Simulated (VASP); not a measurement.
Set up this calculation in VASP 6.6.1, as the native input.

| Item | Value |
| --- | --- |
| Task | single point |
| Functional | PBE |
| Potentials or basis | VASP PAW PBE potentials, release 64 (Pb_d, I) |
| Cutoff | 500 eV |
| k mesh | 7 × 7 × 4 |
| Occupations | fermi-dirac, width 0.05 eV |
| Spin | no spin polarisation |
| Dipole correction | no |
| Further INCAR settings | ALGO = Normal; EDIFF = 1e-06; NBANDS = 21 |

The structure of PbI2 lies in POSCAR:

```
PbI2
1.0
    4.6443364061      0.0000000000      0.0000000000
   -2.3221682031      4.0221133114      0.0000000000
    0.0000000000      0.0000000000      7.1138386620
Pb I
1 2
Direct
    0.0000000000      0.0000000000      0.0000000000
    0.6666666667      0.3333333333      0.7350000000
    0.3333333333      0.6666666667      0.2650000000
```

This cell differs from its parent crystal: volume scaled by 1.06.

One way to write it, as run:

INCAR

```
PREC     = Accurate       # precision mode
ENCUT    = 500            # plane-wave cutoff, eV
EDIFF    = 1E-6           # SCF threshold, eV
ISMEAR   = -1             # smearing method
SIGMA    = 0.05           # smearing width, eV
LREAL    = F              # projectors in reciprocal space
LASPH    = T              # aspherical terms in the spheres
NELM     = 120            # most SCF steps
ALGO     = Normal         # electronic algorithm
ISIF     = 2              # what is computed and relaxed
LWAVE    = F              # write WAVECAR
LCHARG   = T              # write CHGCAR
GGA      = PE             # functional
LELF     = T              # ELF
LVHAR    = T            
NBANDS   = 21             # bands
GGA_COMPAT= F
```

KPOINTS

```
Automatic mesh
0
Gamma
  7 7 4
```

Potentials or basis: VASP PAW PBE potentials, release 64 (Pb_d, I).

Launch:

```console
$ cat potpaw_PBE.64/Pb_d/POTCAR potpaw_PBE.64/I/POTCAR > POTCAR
$ mpirun -np 1 vasp_std > vasp.out
```

It gave:

- Pressure: 0.2 GPa
- Largest force: 0.103 eV/Å
- Band gap on the k mesh: 2.26 eV, direct

Caveat: spin-orbit coupling is left out, which moves the levels of the heavy elements; this functional lacks dispersion, which binds the layers, so the pressure and a relaxed spacing across them are unreliable.

Run time: 71 s on 1 thread of Intel(R) Xeon(R) Platinum 8488C (Sapphire Rapids), with other jobs on the host, peak memory 0.27 GiB.
